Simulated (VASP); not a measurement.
# V (Im-3m) in VASP: further runs, part 2 of 2

VASP 6.6.1.

### 3 Relaxation of cell and atoms, PBEsol, collinear spin, ferromagnetic start, target pressure 30 GPa, at which the enthalpy is minimised

File INCAR:

```
SYSTEM = V
PREC = Accurate ; ENCUT = 600
EDIFF = 1E-6 ; ISMEAR = -1
SIGMA = 0.05 ; LREAL = .False.
LASPH = .True. ; NELM = 150
ALGO = Fast ; ISIF = 3
LWAVE = .False. ; LCHARG = .False.
ISPIN = 2 ; MAGMOM = 2
LORBIT = 11 ; LMAXMIX = 4
GGA = PS ; IBRION = 2
NSW = 60 ; EDIFFG = -0.01
PSTRESS = 300.0
```

File KPOINTS:

```
Automatic mesh
0
Gamma
  12 12 12
  0 0 0
```

File POSCAR:

```
V
1.0
   -1.5143500000      1.5143500000      1.5143500000
    1.5143500000     -1.5143500000      1.5143500000
    1.5143500000      1.5143500000     -1.5143500000
V
1
Direct
    0.0000000000      0.0000000000      0.0000000000
```

Potentials or basis: VASP PAW PBE potentials, release 64 (V_sv).

The run is started by

```console
> cat potpaw_PBE.64/V_sv/POTCAR > POTCAR
> mpirun -np 1 vasp_std > vasp.out
```

OUTCAR:

```text
SYSTEM = V
   PREC = Accurate
   ENCUT = 600
   EDIFF = 1E-6
   ISMEAR = -1
   LREAL = .False.
   LASPH = .True.
   NELM = 150
   ISIF = 3
   ISPIN = 2
   LORBIT = 11
   GGA = PS
   IBRION = 2
   NSW = 60
   EDIFFG = -0.01
   PSTRESS = 300.0

 ion  position               nearest neighbor table
   1  0.000  0.000  0.000-

  LATTYP: Found a body centered cubic cell.
 ALAT       =     3.0287000000

  Lattice vectors:

 A1 = (  -1.5143500000,   1.5143500000,   1.5143500000)
 A2 = (   1.5143500000,  -1.5143500000,   1.5143500000)
 A3 = (   1.5143500000,   1.5143500000,  -1.5143500000)

Analysis of symmetry for initial positions (statically):
=====================================================================
 Subroutine PRICEL returns:
 Original cell was already a primitive cell.

 Routine SETGRP: Setting up the symmetry group for a
 body centered cubic supercell.

 Subroutine GETGRP returns: Found 48 space group operations
 (whereof 48 operations were pure point group operations)
 out of a pool of 48 trial point group operations.

The static configuration has the point symmetry O_h .

Analysis of symmetry for dynamics (positions and initial velocities):
=====================================================================
 Subroutine PRICEL returns:
 Original cell was already a primitive cell.

 Routine SETGRP: Setting up the symmetry group for a
 body centered cubic supercell.
[... 163 lines left out ...]
  ext. energy  EPLUGINS =         0.00000000
  ---------------------------------------------------
  free energy    TOTEN  =        -9.60047683 eV

  energy without entropy =       -9.58252869  energy(sigma->0) =       -9.59150276

 E-fermi :   9.1779     XC(G=0): -12.8891

 val. band max:        9.1691448882   @ k =   0.2500   0.0000   0.0000
 cond. band min:       9.1801314834   @ k =  -0.4167   0.5000   0.1667
 fundamental gap:      0.0109865951
 Fermi energy:         9.1778856292

 spin component 1

 k-point     1 :       0.0000    0.0000    0.0000
  band No.  band energies     occupation
      1     -54.3254      1.00000
      2     -27.7745      1.00000
      3     -27.7745      1.00000
      4     -27.7745      1.00000
      5       2.6556      1.00000
      6       9.5920      0.00025
      7       9.5920      0.00025
      8       9.5920      0.00025
      9      11.5191      0.00000
     10      11.5191      0.00000
     11      29.4309      0.00000
[... 817 lines left out ...]
 number of electron      12.9999998 magnetization       0.0000038

 number of electron      12.9999998 magnetization      -0.0000004

 Free energy of the ion-electron system (eV)
  ---------------------------------------------------
  ext. energy  EPLUGINS =         0.00000000
  ---------------------------------------------------
  free energy    TOTEN  =        -9.50973517 eV

  energy without entropy =       -9.49815321  energy(sigma->0) =       -9.50394419

 E-fermi :  11.7649     XC(G=0): -13.9809

 val. band max:       11.7123345221   @ k =   0.2500   0.0000   0.0000
 cond. band min:      11.7775781156   @ k =  -0.1667   0.2500   0.0833
 fundamental gap:      0.0652435934
 Fermi energy:        11.7648526252

 spin component 1

 k-point     1 :       0.0000    0.0000    0.0000
  band No.  band energies     occupation
      1     -51.5574      1.00000
      2     -24.6072      1.00000
      3     -24.6072      1.00000
      4     -24.6072      1.00000
      5       4.8689      1.00000
      6      12.1874      0.00021
      7      12.1874      0.00021
      8      12.1874      0.00021
      9      14.6474      0.00000
     10      14.6474      0.00000
     11      33.5089      0.00000
[... 694 lines left out ...]
  energy  without entropy=       -9.4981532099  energy(sigma->0) =       -9.50394419

  enthalpy is  TOTEN    =        -7.3685794728 eV   P V=        2.1411556924

 reached required accuracy - stopping structural energy minimisation

 total charge

# of ion       s       p       d       tot
------------------------------------------
    1        2.397   6.272   3.327  11.995

 magnetization (x)

# of ion       s       p       d       tot
------------------------------------------
    1        0.000   0.000   0.000   0.000
```

OSZICAR:

```text
N       E                     dE             d eps       ncg     rms          rms(c)
DAV:   1     0.987089581369E+02    0.98709E+02   -0.77900E+03  3168   0.142E+03
DAV:   2    -0.910672096104E+01   -0.10782E+03   -0.10490E+03  3198   0.367E+02
[... 53 lines left out ...]
DAV:   1    -0.952488253694E+01    0.26772E-02   -0.29489E-01  3261   0.972E+00    0.161E+00
RMM:   2    -0.950992284643E+01    0.14960E-01   -0.38536E-02  3168   0.258E+00    0.263E-01
RMM:   3    -0.950978480573E+01    0.13804E-03   -0.17166E-03  3168   0.476E-01    0.188E-01
RMM:   4    -0.950973151692E+01    0.53289E-04   -0.30019E-04  3255   0.258E-01    0.180E-02
RMM:   5    -0.950973522391E+01   -0.37070E-05   -0.45772E-05  3197   0.114E-01    0.777E-03
RMM:   6    -0.950973516526E+01    0.58650E-07   -0.82844E-06  2726   0.553E-02
   5 F= -.73685795E+01 E0= -.73627885E+01  d E =-.369157E+00  mag=    -0.0000
```

Wall time 42 s (1 thread of Intel Xeon 6975P-C (Granite Rapids), shared host); peak memory 0.18 GiB.

What came out:

| Quantity | Value |
| --- | --- |
| Free energy | -9.5097 eV |
| Relaxed volume | 11.44 Å³/atom |
| Relaxed cell | a = 2.458 Å, b = 2.458 Å, c = 2.458 Å, α = 109.47°, β = 109.47°, γ = 109.47° |
| Space group after relaxing (to 0.1 Å) | Im-3m (No. 229) |
| Energy change on relaxing (the run minimises the enthalpy) | +90.7 meV/atom |
| Ionic steps | 5 |
| Pressure after relaxing | 30.0 GPa |
| Net moment | 0.00 μB per cell |
| Valence electrons inside the program's atomic spheres | V 11.99 |

Step by step:
| step | energy change (eV) | largest force (eV/Å) | pressure (GPa) | volume (Å³) |
| --- | --- | --- | --- | --- |
| 1 | 0.0000 | 0.0000 | -11.97 | 13.89 |
| 2 | 2.7021 | 0.0000 | 247.80 | 7.78 |
| 3 | 0.0327 | 0.0000 | 21.07 | 11.80 |
| 4 | 0.0729 | 0.0000 | 27.47 | 11.53 |
| 5 | 0.0907 | 0.0000 | 30.00 | 11.44 |

Final structure:
```xyz
1
Lattice="-1.4193 1.4193 1.4193 1.4193 -1.4193 1.4193 1.4193 1.4193 -1.4193" Properties=species:S:1:pos:R:3 pbc="T T T"
V     0.0000    0.0000    0.0000
```

Levels at points of the mesh, in eV from the Fermi level:
Spin up:
| k point | band 3 | band 4 | band 5 | band 6 | band 7 | band 8 | band 9 | band 10 |
| --- | --- | --- | --- | --- | --- | --- | --- | --- |
| (0.00, 0.00, 0.00) | -36.37 | -36.37 | -6.90 | 0.42 | 0.42 | 0.42 | 2.88 | 2.88 |
| (0.50, 0.00, 0.00) | -36.83 | -36.39 | -3.81 | -1.51 | 2.36 | 2.94 | 3.38 | 5.11 |
| (0.50, 0.50, 0.50) | -37.38 | -37.38 | -3.87 | -3.87 | 4.60 | 4.60 | 4.60 | 11.85 |
Spin down:
```csv
k point,band 2,band 3,band 4,band 5,band 6,band 7,band 8,band 9,band 10,band 11
"(0.00, 0.00, 0.00)",-36.37,-36.37,-36.37,-6.90,0.42,0.42,0.42,2.88,2.88,21.74
"(0.50, 0.00, 0.00)",-37.88,-36.83,-36.39,-3.81,-1.51,2.36,2.94,3.38,5.11,12.41
"(0.50, 0.50, 0.50)",-37.38,-37.38,-37.38,-3.87,-3.87,4.60,4.60,4.60,11.85,11.85
```

Caveat: the cell is relaxed towards a set pressure, so the run minimises the enthalpy, not the energy; the volume moved by over 15 % at a fixed basis, so the end points are rough; the moments typed at the start vanished in this run; the PAW data sets were made with another functional, which shifts forces and pressure a little.
